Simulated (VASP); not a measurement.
# Zn (P6_3/mmc) in VASP: notebook

Runs on Zn. Level: LDA. Tasks: relaxation of cell and atoms.

Program: VASP 6.6.1. These are calculated values, not measurements. Logs are shortened: lines on timing, memory, paths and dates and some standing lists are left out, and cuts for length are marked.

## (1) The cell of the first run

Symmetry: P6_3/mmc, No. 194, hexagonal system. Conventional cell: a = 2.614 Å, b = 2.614 Å, c = 4.873 Å, α = 90.00°, β = 90.00°, γ = 120.00°. Within 3.4 Å of Zn (site symmetry -6m2) lie 12 Zn at 2.61 to 2.87 Å.

## (2) Relaxation of cell and atoms, LDA

The input, INCAR:

```
SYSTEM = Zn
PREC = Accurate ; ENCUT = 600
EDIFF = 1E-6 ; ISMEAR = 0
SIGMA = 0.1 ; LREAL = .FALSE.
LASPH = .TRUE. ; NELM = 100
ALGO = Normal ; ISIF = 3
LWAVE = .FALSE. ; LCHARG = .FALSE.
GGA = CA ; IBRION = 2
NSW = 100 ; EDIFFG = -0.002
```

The input, KPOINTS:

```
Automatic mesh
0
G
  15 15 8
  0 0 0
```

The input, POSCAR:

```
Zn
1.0
    2.6143598000      0.0000000000      0.0000000000
   -1.3071799000      2.2641020000      0.0000000000
    0.0000000000      0.0000000000      4.8731610200
Zn
2
Direct
    0.3333333300      0.6666666700      0.2500000000
    0.6666666700      0.3333333300      0.7500000000
```

Potentials or basis: VASP PAW LDA potentials, release 64 (Zn).

Launch:

```bash
cat potpaw_LDA.64/Zn/POTCAR > POTCAR
mpirun -np 1 vasp_std > vasp.out
```

OUTCAR:

```text
SYSTEM = Zn
   PREC = Accurate
   ENCUT = 600
   EDIFF = 1E-6
   ISMEAR = 0
   LREAL = .FALSE.
   LASPH = .TRUE.
   NELM = 100
   ISIF = 3
   GGA = CA
   IBRION = 2
   NSW = 100
   EDIFFG = -0.002

 ion  position               nearest neighbor table
   1  0.333  0.667  0.250-   2 2.87   2 2.87   2 2.87   2 2.87   2 2.87   2 2.87
   2  0.667  0.333  0.750-   1 2.87   1 2.87   1 2.87   1 2.87   1 2.87   1 2.87

  LATTYP: Found a hexagonal cell.
 ALAT       =     2.6143598000
 C/A-ratio  =     1.8639978399

  Lattice vectors:

 A1 = (   2.6143598000,   0.0000000000,   0.0000000000)
 A2 = (  -1.3071799000,   2.2641020000,   0.0000000000)
 A3 = (   0.0000000000,   0.0000000000,   4.8731610200)

Analysis of symmetry for initial positions (statically):
=====================================================================
 Subroutine PRICEL returns:
 Original cell was already a primitive cell.

 Routine SETGRP: Setting up the symmetry group for a
 hexagonal supercell.

 Subroutine GETGRP returns: Found 24 space group operations
 (whereof 12 operations were pure point group operations)
 out of a pool of 24 trial point group operations.

The static configuration has the point symmetry D_3d.
 The point group associated with its full space group is D_6h.

Analysis of symmetry for dynamics (positions and initial velocities):
=====================================================================
 Subroutine PRICEL returns:
 Original cell was already a primitive cell.

 Routine SETGRP: Setting up the symmetry group for a
 hexagonal supercell.

 Subroutine GETGRP returns: Found 24 space group operations
 (whereof 12 operations were pure point group operations)
 out of a pool of 24 trial point group operations.

The dynamic configuration has the point symmetry D_3d.
 The point group associated with its full space group is D_6h.

 Subroutine INISYM returns: Found 24 space group operations
 (whereof 12 operations are pure point group operations),
 and found     1 'primitive' translations

----------------------------------------------------------------------------------------

                                     Primitive cell

  volume of cell :      28.8451

  direct lattice vectors                    reciprocal lattice vectors
     2.614359800  0.000000000  0.000000000     0.382502822  0.220838107  0.000000000
    -1.307179900  2.264102000  0.000000000     0.000000000  0.441676214  0.000000000
     0.000000000  0.000000000  4.873161020     0.000000000  0.000000000  0.205205614

  length of vectors
     2.614359800  2.614359799  4.873161020     0.441676214  0.441676214  0.205205614

  position of ions in fractional coordinates (direct lattice)
     0.333333330  0.666666670  0.250000000
     0.666666670  0.333333330  0.750000000

  ion indices of the primitive-cell ions
   primitive index   ion index
                 1           1
                 2           2

----------------------------------------------------------------------------------------

 KPOINTS: Automatic mesh

Automatic generation of k-mesh.
 Grid dimensions read from file:
 generate k-points for:   15   15    8

 Generating k-lattice:

  Cartesian coordinates                     Fractional coordinates (reciprocal lattice)
     0.025500188  0.014722540  0.000000000     0.066666667  0.000000000  0.000000000
     0.000000000  0.029445081  0.000000000     0.000000000  0.066666667  0.000000000
     0.000000000  0.000000000  0.025650702     0.000000000  0.000000000  0.125000000

  Length of vectors
     0.029445081  0.029445081  0.025650702

  Shift w.r.t. Gamma in fractional coordinates (k-lattice)
     0.000000000  0.000000000  0.000000000

 Subroutine IBZKPT returns following result:
 ===========================================

 Found    135 irreducible k-points:

 Following reciprocal coordinates:
            Coordinates               Weight
  0.000000  0.000000  0.000000      1.000000
  0.066667 -0.000000  0.000000      6.000000
  0.133333  0.000000  0.000000      6.000000
  0.200000  0.000000  0.000000      6.000000
  0.266667  0.000000  0.000000      6.000000
  0.333333  0.000000  0.000000      6.000000
[... 16 lines left out ...]
  0.333333  0.200000  0.000000     12.000000
  0.400000  0.200000  0.000000      6.000000
 [... further k-points ...]
   k-points           NKPTS =    135   k-points in BZ     NKDIM =    135   number of bands    NBANDS=     16
   number of dos      NEDOS =    301   number of ions     NIONS =      2
   total plane-waves  NPLWV =  23040
   dimension x,y,z NGX =    24 NGY =   24 NGZ =   40
   dimension x,y,z NGXF=    48 NGYF=   48 NGZF=   80
   ions per type =               2
   NGX,Y,Z   is equivalent  to a cutoff of  15.26, 15.26, 13.65 a.u.
   NGXF,Y,Z  is equivalent  to a cutoff of  30.52, 30.52, 27.29 a.u.
 SYSTEM =  Zn
   PREC   = accura    normal or accurate (medium, high low for compatibility)
   ISTART =      0    job   : 0-new  1-cont  2-samecut
   ICHARG =      2    charge: 1-file 2-atom 10-const
   ISPIN  =      1    spin polarized calculation?
   LNONCOLLINEAR =      F non collinear calculations
   LSORBIT =      F    spin-orbit coupling
   LASPH  =      T    aspherical Exc in radial PAW
   ENCUT  =  600.0 eV  44.10 Ry    6.64 a.u.   5.22  5.22  9.73*2*pi/ulx,y,z
   NELM   =    100;   NELMIN=  2; NELMDL= -5     # of ELM steps
   EDIFF  = 0.1E-05   stopping-criterion for ELM
   LREAL  =      F    real-space projection
   EDIFFG = -.2E-02   stopping-criterion for IOM
   NSW    =    100    number of steps for IOM
   IBRION =      2    ionic relax: 0-MD 1-quasi-New 2-CG
   NFREE  =      1    steps in history (QN), initial steepest desc. (CG)
   ISIF   =      3    stress and relaxation
   ISYM   =      2    0-nonsym 1-usesym 2-fastsym
   POTIM  = 0.5000    time-step for ionic-motion
   TEBEG  =    0.0;   TEEND  =   0.0 temperature during run
   PSTRESS=    0.0 pullay stress
   NELECT =      24.0000    total number of electrons
   NUPDOWN=      -1.0000    fix difference up-down
   EMIN   =  10.00;   EMAX   =-10.00  energy-range for DOS
   EFERMI =   0.00;   METHOD = LEGACY
   ISMEAR =     0;   SIGMA  =   0.10  broadening in eV -4-tet -1-fermi 0-gaus
   EFERMI_NEDOS =   21; number of points for ismear=-14 and -15
   IALGO  =     38    algorithm
   IMIX   =      4    mixing-type and parameters
     AMIX     =   0.40;   BMIX     =  1.00
     AMIX_MAG =   1.60;   BMIX_MAG =  1.00
  volume/ion in A,a.u.               =      14.42        97.33
  Fermi-wavevector in a.u.,A,eV,Ry     =   1.539765  2.909735 32.257744  2.370877
  Thomas-Fermi vector in A             =   2.645947
   LORBIT       =      0    0 simple, 1 ext, 2 COOP (PROOUT), +10 PAW based schemes
   GGA     = CA    functional components
   LHFCALC =     F    Hartree Fock is set to
   AEXX    =    0.0000 exact exchange contribution
   IVDW    =     0    specifies the selected vdW correction
   LEPSILON=     F    determine dielectric tensor
   LRPA    =     F    only Hartree local field effects (RPA)
 conjugate gradient relaxation of ions
 non-spin polarized calculation
 Gauss-broadening in eV      SIGMA  =   0.10
  energy-cutoff  :      600.00
  volume of cell :       28.85
 maximum number of plane-waves:       974
 NGX is ok and might be reduce to    24

--------------------------------------- Ionic step        1  -------------------------------------------

 number of electron      24.0000002 magnetization

 Free energy of the ion-electron system (eV)
  ---------------------------------------------------
  ext. energy  EPLUGINS =         0.00000000
  ---------------------------------------------------
  free energy    TOTEN  =        -3.73246340 eV

  energy without entropy =       -3.73140744  energy(sigma->0) =       -3.73193542

------------------------ aborting loop because EDIFF is reached ----------------------------------------

  FORCE on cell =-STRESS in cart. coord.  units (eV):
  Direction    XX          YY          ZZ          XY          YZ          ZX
  --------------------------------------------------------------------------------------
  -------------------------------------------------------------------------------------
  Total       -1.1704699     -1.1704699     -0.2715687      0.0000000     -0.0000000      0.0000000
  in kB      -65.0127770    -65.0127769    -15.0840592      0.0000000     -0.0000000      0.0000000
  external PRESSURE =     -48.3698710 kB  Pullay stress =       0.0000000 kB
[... 89 lines left out ...]
  FREE ENERGIE OF THE ION-ELECTRON SYSTEM (eV)
  ---------------------------------------------------
  free  energy   TOTEN  =        -3.7606300217 eV

  energy  without entropy=       -3.7602834695  energy(sigma->0) =       -3.76045675

[... ionic steps 4 to 16 ...]

--------------------------------------- Ionic step       17  -------------------------------------------

 number of electron      23.9999979 magnetization

------------------------ aborting loop because EDIFF is reached ----------------------------------------

  FORCE on cell =-STRESS in cart. coord.  units (eV):
  Direction    XX          YY          ZZ          XY          YZ          ZX
  --------------------------------------------------------------------------------------
  -------------------------------------------------------------------------------------
  Total       -0.0087936     -0.0087936     -0.0126975      0.0000000     -0.0000000      0.0000000
  in kB       -0.5117933     -0.5117933     -0.7390053      0.0000000     -0.0000000      0.0000000
  external PRESSURE =      -0.5875306 kB  Pullay stress =       0.0000000 kB
[... 57 lines left out ...]
  energy  without entropy=       -3.7604323873  energy(sigma->0) =       -3.76066479

--------------------------------------- Ionic step       19  -------------------------------------------

 number of electron      23.9999979 magnetization

 Free energy of the ion-electron system (eV)
  ---------------------------------------------------
  ext. energy  EPLUGINS =         0.00000000
  ---------------------------------------------------
  free energy    TOTEN  =        -3.76089721 eV

  energy without entropy =       -3.76043246  energy(sigma->0) =       -3.76066484

 E-fermi :   3.5784     XC(G=0): -12.4195

 val. band max:        3.4887816482   @ k =   0.2667   0.2667   0.2500
 cond. band min:       3.5831240494   @ k =   0.0000   0.0000   0.2500
 fundamental gap:      0.0943424012
 Fermi energy:         3.5784254476

 k-point     1 :       0.0000    0.0000    0.0000
  band No.  band energies     occupation
      1      -7.6020      2.00000
      2      -5.6032      2.00000
      3      -4.7394      2.00000
      4      -4.4255      2.00000
      5      -4.4255      2.00000
      6      -4.3720      2.00000
[... 8 lines left out ...]
     15      21.2460      0.00000
     16      22.8673      0.00000
[... 420 lines left out ...]
  band No.  band energies     occupation
      1      -4.9890      2.00000
      2      -4.9084      2.00000
      3      -4.8609      2.00000
      4      -4.4350      2.00000
      5      -4.3566      2.00000
      6      -4.2255      2.00000
[... 8 lines left out ...]
     15       8.3750      0.00000
     16       9.0033      0.00000

 [... further k-points ...]

------------------------ aborting loop because EDIFF is reached ----------------------------------------

  FORCE on cell =-STRESS in cart. coord.  units (eV):
  Direction    XX          YY          ZZ          XY          YZ          ZX
  --------------------------------------------------------------------------------------
  -------------------------------------------------------------------------------------
  Total       -0.0012071     -0.0012071     -0.0027141      0.0000000      0.0000000      0.0000000
  in kB       -0.0702547     -0.0702547     -0.1579649      0.0000000      0.0000000      0.0000000
  external PRESSURE =      -0.0994914 kB  Pullay stress =       0.0000000 kB
[... 17 lines left out ...]
  FREE ENERGIE OF THE ION-ELECTRON SYSTEM (eV)
  ---------------------------------------------------
  free  energy   TOTEN  =        -3.7608972117 eV

  energy  without entropy=       -3.7604324611  energy(sigma->0) =       -3.76066484

 reached required accuracy - stopping structural energy minimisation
```

Wall time 3.1 min (1 thread of Intel Xeon 6975P-C (Granite Rapids), shared host); peak memory 0.19 GiB.

What came out:

| Quantity | Value |
| --- | --- |
| Free energy | -3.7609 eV |
| Relaxed volume | 13.76 Å³/atom |
| Relaxed cell | a = 2.555 Å, b = 2.555 Å, c = 4.870 Å, α = 90.00°, β = 90.00°, γ = 120.00° |
| Space group after relaxing (to 0.1 Å) | P6_3/mmc (No. 194) |
| Energy gained by relaxing | 14.2 meV/atom |
| Ionic steps | 19 |
| Pressure after relaxing | 0.0 GPa |
| Band gap on the k mesh | zero (bands 12 and 13 overlap by 5.04 eV) |

Step by step:
| step | energy change (eV) | largest force (eV/Å) | pressure (GPa) | volume (Å³) |
| --- | --- | --- | --- | --- |
| 1 | 0.0000 | 0.0000 | -4.84 | 28.85 |
| 2 | -0.0258 | 0.0000 | 1.78 | 27.06 |
| 3 | -0.0282 | 0.0000 | 0.19 | 27.43 |
| 4 | -0.0282 | 0.0000 | 0.11 | 27.46 |
| 5 | -0.0284 | 0.0000 | 0.10 | 27.51 |
| 6 | -0.0284 | 0.0000 | 0.02 | 27.55 |
| 7 | -0.0284 | 0.0000 | -0.06 | 27.54 |
| 8 | -0.0284 | 0.0000 | 0.14 | 27.53 |
| 9 | -0.0284 | 0.0000 | -0.17 | 27.54 |
| 10 | -0.0284 | 0.0000 | 0.04 | 27.53 |
| 11 | -0.0284 | 0.0000 | -0.01 | 27.54 |
| 12 | -0.0284 | 0.0000 | -0.05 | 27.54 |
| 13 | -0.0284 | 0.0000 | 0.05 | 27.52 |
| 14 | -0.0284 | 0.0000 | 0.03 | 27.53 |
| 15 | -0.0284 | 0.0000 | -0.04 | 27.53 |
| 16 | -0.0284 | 0.0000 | 0.03 | 27.53 |
| 17 | -0.0284 | 0.0000 | -0.06 | 27.53 |
| 18 | -0.0284 | 0.0000 | 0.04 | 27.53 |
| 19 | -0.0284 | 0.0000 | -0.01 | 27.53 |

Final structure:
```
Zn
1.0
     2.55486    0.00000    0.00000
    -1.27743    2.21257    0.00000
     0.00000    0.00000    4.86980
Zn
2
Direct
  0.33333 0.66667 0.25000
  0.66667 0.33333 0.75000
```

## (3) Relaxation of cell and atoms, LDA

This run uses another cell than the first one, of 13.68 Å³/atom.

The input, INCAR:

```
PREC = Accurate
ENCUT = 600
EDIFF = 1E-7
ISMEAR = -1
SIGMA = 0.15
LREAL = F
LASPH = T
NELM = 60
ALGO = Normal
ISIF = 3
LWAVE = F
LCHARG = F
IBRION = 2
NSW = 80
EDIFFG = -0.001
```

The input, KPOINTS:

```
Automatic mesh
0
Gamma
  18 18 8
```

The input, POSCAR:

```
Zn
1.0
    2.5489339311      0.0000000000      0.0000000000
   -1.2744669656      2.2074415369      0.0000000000
    0.0000000000      0.0000000000      4.8621587307
Zn
2
Direct
    0.3333333333      0.6666666667      0.2500000000
    0.6666666667      0.3333333333      0.7500000000
```

Potentials or basis: VASP PAW LDA potentials, release 64 (Zn).

Launch:

```bash
cat potpaw_LDA.64/Zn/POTCAR > POTCAR
mpirun -np 1 vasp_std > vasp.out
```

Run time: 4.6 min. Hardware: 1 thread of Intel Xeon 6975P-C (Granite Rapids), shared host; peak memory 0.2 GiB.

It converged, with:

| Quantity | Value |
| --- | --- |
| Free energy | -3.7692 eV |
| Relaxed volume | 13.69 Å³/atom |
| Relaxed cell | a = 2.568 Å, b = 2.568 Å, c = 4.795 Å, α = 90.00°, β = 90.00°, γ = 120.00° |
| Space group after relaxing (to 0.1 Å) | P6_3/mmc (No. 194) |
| Energy gained by relaxing | 0.9 meV/atom |
| Ionic steps | 17 |
| Pressure after relaxing | 0.0 GPa |
| Band gap on the k mesh | zero (bands 12 and 13 overlap by 4.79 eV) |

The path:
| step | energy change (eV) | largest force (eV/Å) | pressure (GPa) | volume (Å³) |
| --- | --- | --- | --- | --- |
| 1 | 0.0000 | 0.0000 | 0.81 | 27.36 |
| 2 | -0.0010 | 0.0000 | -0.50 | 27.63 |
| 3 | -0.0010 | 0.0000 | -0.24 | 27.59 |
| 4 | -0.0013 | 0.0000 | -0.17 | 27.54 |
| 5 | -0.0017 | 0.0000 | 0.00 | 27.44 |
| 6 | -0.0014 | 0.0000 | 0.36 | 27.23 |
| 7 | -0.0017 | 0.0000 | 0.05 | 27.38 |
| 8 | -0.0017 | 0.0000 | 0.08 | 27.36 |
| 9 | -0.0017 | 0.0000 | 0.05 | 27.37 |
| 10 | -0.0017 | 0.0000 | -0.01 | 27.39 |
| 11 | -0.0017 | 0.0000 | 0.00 | 27.39 |
| 12 | -0.0017 | 0.0000 | 0.01 | 27.39 |
| 13 | -0.0017 | 0.0000 | -0.03 | 27.39 |
| 14 | -0.0017 | 0.0000 | 0.06 | 27.37 |
| 15 | -0.0017 | 0.0000 | 0.04 | 27.38 |
| 16 | -0.0017 | 0.0000 | 0.02 | 27.39 |
| 17 | -0.0017 | 0.0000 | 0.00 | 27.39 |

Final structure:
```cif
data_structure
_symmetry_space_group_name_H-M 'P 1'
_symmetry_Int_Tables_number 1
_cell_length_a 2.5682
_cell_length_b 2.5682
_cell_length_c 4.7948
_cell_angle_alpha 90.000
_cell_angle_beta 90.000
_cell_angle_gamma 120.000
_cell_volume 27.39
loop_
_atom_site_label
_atom_site_type_symbol
_atom_site_fract_x
_atom_site_fract_y
_atom_site_fract_z
_atom_site_occupancy
Zn1 Zn 0.33333 0.66667 0.25000 1
Zn2 Zn 0.66667 0.33333 0.75000 1
```

Levels at points of the mesh, in eV from the Fermi level:
```
           k point  band 10  band 11  band 12  band 13  band 14  band 15
(0.00, 0.00, 0.00)    -7.41    -7.41    -4.24    -3.14    14.24    18.20
(0.50, 0.00, 0.00)    -7.17    -3.21    -2.29     2.74     3.58     4.58
(0.00, 0.00, 0.50)    -7.51    -7.51    -7.51     4.74     4.74    20.17
(0.50, 0.00, 0.50)    -7.18    -2.24    -2.24     0.28     0.28    10.63
```

The gap in the log of VASP goes by the Fermi energy; the results here count the filled bands.